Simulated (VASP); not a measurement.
The system is NaH.

```
CELL_PARAMETERS angstrom
0.00000 2.39751 2.39751
2.39751 0.00000 2.39751
2.39751 2.39751 0.00000
ATOMIC_POSITIONS crystal
Na 0.00000 0.00000 0.00000
H 0.50000 0.50000 0.50000
```

Program: VASP 6.6.1. Alike in all runs: task single point; potentials or basis VASP PAW PBE potentials, release 64 (Na_pv, H); no spin polarisation; cell as given; smearing gaussian 0.01 eV.

Question: Order these runs on this cell by their band gap on the k mesh, lowest first.
A. level PBE-based global hybrid with 10 % exact exchange; k mesh 4 × 4 × 4; cutoff (eV) 400; grid for exact exchange (PRECFOCK) Normal; share of exact exchange 0.1
B. level PBEsol; k mesh 6 × 6 × 6; cutoff (eV) 500
C. level PBE; k mesh 4 × 4 × 4; cutoff (eV) 500
D. level PBE-based screened hybrid with 40 % exact exchange; k mesh 4 × 4 × 4; cutoff (eV) 400; grid for exact exchange (PRECFOCK) Normal; share of exact exchange 0.4; screening parameter 0.2078 1/Å

Answer: B (3.65 eV), C (3.80 eV), A (4.51 eV), D (5.49 eV).

Caveats: some runs use coarse meshes; the structure was generated, so it needn't be the stable form of NaH.

A k mesh can miss the band edges.

Run times: 4 timed runs behind this (inputs of 2 atoms) needed 8.6 s to 1.9 min of wall time each, on one MPI rank of Intel Xeon 8259CL. Of these: PBE single point, 8.6 s; PBEsol single point, 11 s. Launch command: `mpirun -np 1 vasp_std > vasp.out`. This isn't a like-for-like benchmark. The hosts were shared, so the times are rough.
